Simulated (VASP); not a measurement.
# SnSe2 in VASP: single point with PBEsol

Aim: the single point of SnSe2 with PBEsol.

Everything below comes from runs of VASP 6.6.1. Logs are shortened: lines on timing, memory, paths and dates and some standing lists are left out, and cuts for length are marked.

## Step 1: The cell of the first run

The cell holds a slab with vacuum, 12 atoms: a = 3.837 Å, b = 3.837 Å, c = 62.413 Å, α = 90.00°, β = 90.00°, γ = 120.00°.

## Step 2: Single point, PBEsol

INCAR

```
PREC = Accurate
ENCUT = 400
EDIFF = 1E-6
ISMEAR = 0
SIGMA = 0.02
LREAL = False
LASPH = True
NELM = 120
ALGO = Normal
ISIF = 2
LWAVE = False
LCHARG = False
LDIPOL = True
IDIPOL = 3
DIPOL = 0.5 0.5 0.500
GGA = PS
NBANDS = 64
GGA_COMPAT = False
NELMDL = -8
```

KPOINTS

```
Automatic mesh
0
Gamma
  12 12 1
```

POSCAR

```
SnSe2
1.0
    3.8366152600      0.0000000000      0.0000000000
   -1.9183076300      3.3226062790      0.0000000000
    0.0000000000      0.0000000000     62.4128568700
Se Sn
8 4
Direct
    0.6666666667      0.3333333333      0.3301116989
    0.3333333333      0.6666666667      0.3812539806
    0.6666666667      0.3333333333      0.4262638826
    0.3333333333      0.6666666667      0.4773690262
    0.6666666667      0.3333333333      0.5226309738
    0.3333333333      0.6666666667      0.5737361174
    0.6666666667      0.3333333333      0.6187460194
    0.3333333333      0.6666666667      0.6698883011
    0.0000000000      0.0000000000      0.3556748381
    0.0000000000      0.0000000000      0.4518179072
    0.0000000000      0.0000000000      0.5481820928
    0.0000000000      0.0000000000      0.6443251619
```

Potentials or basis: VASP PAW PBE potentials, release 64 (Se, Sn_d).

Started as:

```
cat potpaw_PBE.64/Se/POTCAR potpaw_PBE.64/Sn_d/POTCAR > POTCAR
mpirun -np 1 vasp_std > vasp.out
```

OUTCAR:

```text
PREC = Accurate
   ENCUT = 400
   EDIFF = 1E-6
   ISMEAR = 0
   LREAL = False
   LASPH = True
   NELM = 120
   ISIF = 2
   GGA = PS
   NELMDL = -8

 ion  position               nearest neighbor table
   1  0.667  0.333  0.330-   9 2.73   9 2.73   9 2.73
   2  0.333  0.667  0.381-   9 2.73   9 2.73   9 2.73
   3  0.667  0.333  0.426-  10 2.73  10 2.73  10 2.73
   4  0.333  0.667  0.477-  10 2.73  10 2.73  10 2.73
   5  0.667  0.333  0.523-  11 2.73  11 2.73  11 2.73
   6  0.333  0.667  0.574-  11 2.73  11 2.73  11 2.73
   7  0.667  0.333  0.619-  12 2.73  12 2.73  12 2.73
   8  0.333  0.667  0.670-  12 2.73  12 2.73  12 2.73
   9  0.000  0.000  0.356-   1 2.73   1 2.73   1 2.73   2 2.73   2 2.73   2 2.73
  10  0.000  0.000  0.452-   4 2.73   4 2.73   4 2.73   3 2.73   3 2.73   3 2.73
  11  0.000  0.000  0.548-   5 2.73   5 2.73   5 2.73   6 2.73   6 2.73   6 2.73
  12  0.000  0.000  0.644-   8 2.73   8 2.73   8 2.73   7 2.73   7 2.73   7 2.73

  LATTYP: Found a hexagonal cell.
 ALAT       =     3.8366152600
 C/A-ratio  =    16.2676871775

  Lattice vectors:

 A1 = (   3.8366152600,   0.0000000000,   0.0000000000)
 A2 = (  -1.9183076300,   3.3226062790,   0.0000000000)
 A3 = (   0.0000000000,   0.0000000000,  62.4128568700)

Analysis of symmetry for initial positions (statically):
=====================================================================
 Subroutine PRICEL returns:
 Original cell was already a primitive cell.

 Routine SETGRP: Setting up the symmetry group for a
 hexagonal supercell.

 Subroutine GETGRP returns: Found 12 space group operations
 (whereof 12 operations were pure point group operations)
 out of a pool of 24 trial point group operations.

The static configuration has the point symmetry D_3d.

Analysis of symmetry for dynamics (positions and initial velocities):
=====================================================================
 Subroutine PRICEL returns:
 Original cell was already a primitive cell.

 Routine SETGRP: Setting up the symmetry group for a
 hexagonal supercell.

 Subroutine GETGRP returns: Found 12 space group operations
 (whereof 12 operations were pure point group operations)
 out of a pool of 24 trial point group operations.

The dynamic configuration has the point symmetry D_3d.

 Subroutine INISYM returns: Found 12 space group operations
 (whereof 12 operations are pure point group operations),
 and found     1 'primitive' translations

----------------------------------------------------------------------------------------

                                     Primitive cell

  volume of cell :     795.6118

  direct lattice vectors                    reciprocal lattice vectors
     3.836615260  0.000000000  0.000000000     0.260646412  0.150484276  0.000000000
    -1.918307630  3.322606279  0.000000000     0.000000000  0.300968552  0.000000000
     0.000000000  0.000000000 62.412856870     0.000000000  0.000000000  0.016022340

  length of vectors
     3.836615260  3.836615259 62.412856870     0.300968552  0.300968552  0.016022340

  position of ions in fractional coordinates (direct lattice)
     0.666666667  0.333333333  0.330111699
     0.333333333  0.666666667  0.381253981
     0.666666667  0.333333333  0.426263883
     0.333333333  0.666666667  0.477369026
     0.666666667  0.333333333  0.522630974
     0.333333333  0.666666667  0.573736117
     0.666666667  0.333333333  0.618746019
     0.333333333  0.666666667  0.669888301
     0.000000000  0.000000000  0.355674838
     0.000000000  0.000000000  0.451817907
     0.000000000  0.000000000  0.548182093
     0.000000000  0.000000000  0.644325162

  ion indices of the primitive-cell ions
   primitive index   ion index
                 1           1
                 2           2
                 3           3
                 4           4
                 5           5
                 6           6
                 7           7
                 8           8
                 9           9
                10          10
                11          11
                12          12

----------------------------------------------------------------------------------------

 KPOINTS: Automatic mesh

Automatic generation of k-mesh.
 Grid dimensions read from file:
 generate k-points for:   12   12    1

 Generating k-lattice:

  Cartesian coordinates                     Fractional coordinates (reciprocal lattice)
     0.021720534  0.012540356  0.000000000     0.083333333  0.000000000  0.000000000
     0.000000000  0.025080713  0.000000000     0.000000000  0.083333333  0.000000000
     0.000000000  0.000000000  0.016022340     0.000000000  0.000000000  1.000000000

  Length of vectors
     0.025080713  0.025080713  0.016022340

  Shift w.r.t. Gamma in fractional coordinates (k-lattice)
     0.000000000  0.000000000  0.000000000

 Subroutine IBZKPT returns following result:
 ===========================================

 Found     19 irreducible k-points:

 Following reciprocal coordinates:
            Coordinates               Weight
  0.000000  0.000000  0.000000      1.000000
  0.083333 -0.000000  0.000000      6.000000
  0.166667 -0.000000  0.000000      6.000000
  0.250000 -0.000000  0.000000      6.000000
  0.333333  0.000000  0.000000      6.000000
  0.416667 -0.000000  0.000000      6.000000
[... 11 lines left out ...]
  0.333333  0.250000  0.000000     12.000000
  0.333333  0.333333  0.000000      2.000000
   k-points           NKPTS =     19   k-points in BZ     NKDIM =     19   number of bands    NBANDS=     64
   number of dos      NEDOS =    301   number of ions     NIONS =     12
   total plane-waves  NPLWV = 329280
   dimension x,y,z NGX =    28 NGY =   28 NGZ =  420
   dimension x,y,z NGXF=    56 NGYF=   56 NGZF=  840
   ions per type =               8   4
   NGX,Y,Z   is equivalent  to a cutoff of  12.13, 12.13, 11.19 a.u.
   NGXF,Y,Z  is equivalent  to a cutoff of  24.27, 24.27, 22.37 a.u.
 SYSTEM =  unknown system
   PREC   = accura    normal or accurate (medium, high low for compatibility)
   ISTART =      0    job   : 0-new  1-cont  2-samecut
   ICHARG =      2    charge: 1-file 2-atom 10-const
   ISPIN  =      1    spin polarized calculation?
   LNONCOLLINEAR =      F non collinear calculations
   LSORBIT =      F    spin-orbit coupling
   LASPH  =      T    aspherical Exc in radial PAW
   ENCUT  =  400.0 eV  29.40 Ry    5.42 a.u.   6.26  6.26101.78*2*pi/ulx,y,z
   NELM   =    120;   NELMIN=  2; NELMDL= -8     # of ELM steps
   EDIFF  = 0.1E-05   stopping-criterion for ELM
   LREAL  =      F    real-space projection
   EDIFFG = 0.1E-04   stopping-criterion for IOM
   NSW    =      0    number of steps for IOM
   IBRION =     -1    ionic relax: 0-MD 1-quasi-New 2-CG
   NFREE  =      0    steps in history (QN), initial steepest desc. (CG)
   ISIF   =      2    stress and relaxation
   ISYM   =      2    0-nonsym 1-usesym 2-fastsym
   POTIM  = 0.5000    time-step for ionic-motion
   TEBEG  =    0.0;   TEEND  =   0.0 temperature during run
   PSTRESS=    0.0 pullay stress
   NELECT =     104.0000    total number of electrons
   NUPDOWN=      -1.0000    fix difference up-down
   EMIN   =  10.00;   EMAX   =-10.00  energy-range for DOS
   EFERMI =   0.00;   METHOD = LEGACY
   ISMEAR =     0;   SIGMA  =   0.02  broadening in eV -4-tet -1-fermi 0-gaus
   EFERMI_NEDOS =   21; number of points for ismear=-14 and -15
   IALGO  =     38    algorithm
   IMIX   =      4    mixing-type and parameters
     AMIX     =   0.40;   BMIX     =  1.00
     AMIX_MAG =   1.60;   BMIX_MAG =  1.00
  volume/ion in A,a.u.               =      66.30       447.42
  Fermi-wavevector in a.u.,A,eV,Ry     =   0.830843  1.570065  9.392099  0.690300
  Thomas-Fermi vector in A             =   1.943629
   LORBIT       =      0    0 simple, 1 ext, 2 COOP (PROOUT), +10 PAW based schemes
   GGA     = PS    functional components
   LHFCALC =     F    Hartree Fock is set to
   AEXX    =    0.0000 exact exchange contribution
   IVDW    =     0    specifies the selected vdW correction
   LEPSILON=     F    determine dielectric tensor
   LRPA    =     F    only Hartree local field effects (RPA)
 non-spin polarized calculation
 Gauss-broadening in eV      SIGMA  =   0.02
  energy-cutoff  :      400.00
  volume of cell :      795.61
 maximum number of plane-waves:     14507
 NGX is ok and might be reduce to    28

 dipolmoment           0.000000      0.000000      0.000000 electrons x Angstroem

 number of electron     104.0000046 magnetization

 dipolmoment           0.000000      0.000000     -0.000000 electrons x Angstroem

 Free energy of the ion-electron system (eV)
  ---------------------------------------------------
  ext. energy  EPLUGINS =         0.00000000
  ---------------------------------------------------
  free energy    TOTEN  =       -51.86252877 eV

  energy without entropy =      -51.86252877  energy(sigma->0) =      -51.86252877

 E-fermi :  -1.8793     XC(G=0):  -3.9383

 val. band max:       -1.9841925791   @ k =   0.0833   0.0833   0.0000
 cond. band min:      -1.4906047407   @ k =   0.5000  -0.0000   0.0000
 fundamental gap:      0.4935878384
 Fermi energy:        -1.8793219713

 k-point     1 :       0.0000    0.0000    0.0000
  band No.  band energies     occupation
      1     -23.1773      2.00000
      2     -23.1773      2.00000
      3     -23.1773      2.00000
      4     -23.1773      2.00000
      5     -23.1724      2.00000
      6     -23.1724      2.00000
[... 56 lines left out ...]
     63       2.3108      0.00000
     64       2.3109      0.00000

 k-point     2 :       0.0833   -0.0000    0.0000
  band No.  band energies     occupation
      1     -23.1799      2.00000
      2     -23.1799      2.00000
      3     -23.1750      2.00000
      4     -23.1750      2.00000
      5     -23.1747      2.00000
      6     -23.1747      2.00000
[... 1195 lines left out ...]
     63       3.8513      0.00000
     64       4.0282      0.00000

------------------------ aborting loop because EDIFF is reached ----------------------------------------

 vacuum level on the upper side and lower side of the slab       (xc-potential included)        -0.005        -0.005

  FORCE on cell =-STRESS in cart. coord.  units (eV):
  Direction    XX          YY          ZZ          XY          YZ          ZX
  --------------------------------------------------------------------------------------
  -------------------------------------------------------------------------------------
  Total       -1.5700925     -1.5700925     -1.3708218      0.0000000      0.0000000      0.0000000
  in kB       -3.1618017     -3.1618017     -2.7605167      0.0000000      0.0000000      0.0000000
  external PRESSURE =      -3.0280401 kB  Pullay stress =       0.0000000 kB

 VOLUME and BASIS-vectors are now :
 -----------------------------------------------------------------------------
  energy-cutoff  :      400.00
  volume of cell :      795.61
      direct lattice vectors                 reciprocal lattice vectors
     3.836615260  0.000000000  0.000000000     0.260646412  0.150484276  0.000000000
    -1.918307630  3.322606279  0.000000000     0.000000000  0.300968552  0.000000000
     0.000000000  0.000000000 62.412856870     0.000000000  0.000000000  0.016022340

 POSITION                                       TOTAL-FORCE (eV/Angst)
 -----------------------------------------------------------------------------------
      1.91831      1.10754     20.60321         0.000000     -0.000000      0.167028
     -0.00000      2.21507     23.79515        -0.000000      0.000000     -0.135811
      1.91831      1.10754     26.60435        -0.000000      0.000000      0.118841
     -0.00000      2.21507     29.79396        -0.000000     -0.000000     -0.124256
      1.91831      1.10754     32.61889         0.000000      0.000000      0.124256
     -0.00000      2.21507     35.80851         0.000000     -0.000000     -0.118841
      1.91831      1.10754     38.61771         0.000000      0.000000      0.135811
     -0.00000      2.21507     41.80964        -0.000000      0.000000     -0.167028
      0.00000      0.00000     22.19868         0.000000      0.000000     -0.057820
      0.00000      0.00000     28.19925        -0.000000      0.000000     -0.001317
      0.00000      0.00000     34.21361        -0.000000     -0.000000      0.001317
      0.00000      0.00000     40.21417        -0.000000     -0.000000      0.057820
 -----------------------------------------------------------------------------------
    total drift:                               -0.000000     -0.000000     -0.000000

  FREE ENERGIE OF THE ION-ELECTRON SYSTEM (eV)
  ---------------------------------------------------
  free  energy   TOTEN  =       -51.8625287672 eV

  energy  without entropy=      -51.8625287672  energy(sigma->0) =      -51.86252877

 vacuum level on the upper side and lower side of the slab         3.838         3.838
```

Run time: 41 min. Hardware: 1 thread of Intel Xeon 8259CL, shared host; peak memory 0.9 GiB.

What came out:

| Item | Value |
| --- | --- |
| Free energy | -51.8625 eV |
| Largest force | 0.167 eV/Å |
| Band gap on the k mesh | 0.49 eV (least direct gap 0.81 eV) |

Forces on the atoms (eV/Å):
```
Se   0.000  0.000  0.167
Se   0.000  0.000 -0.136
Se   0.000  0.000  0.119
Se   0.000  0.000 -0.124
Se   0.000  0.000  0.124
Se   0.000  0.000 -0.119
Se   0.000  0.000  0.136
Se   0.000  0.000 -0.167
Sn   0.000  0.000 -0.058
Sn   0.000  0.000 -0.001
Sn   0.000  0.000  0.001
Sn   0.000  0.000  0.058
```

Caveat: semilocal functionals underestimate gaps, and a narrow one can read as zero; the PAW data sets were made with another functional, which shifts forces and pressure a little; spin-orbit coupling is left out, which moves the levels of the heavy elements.
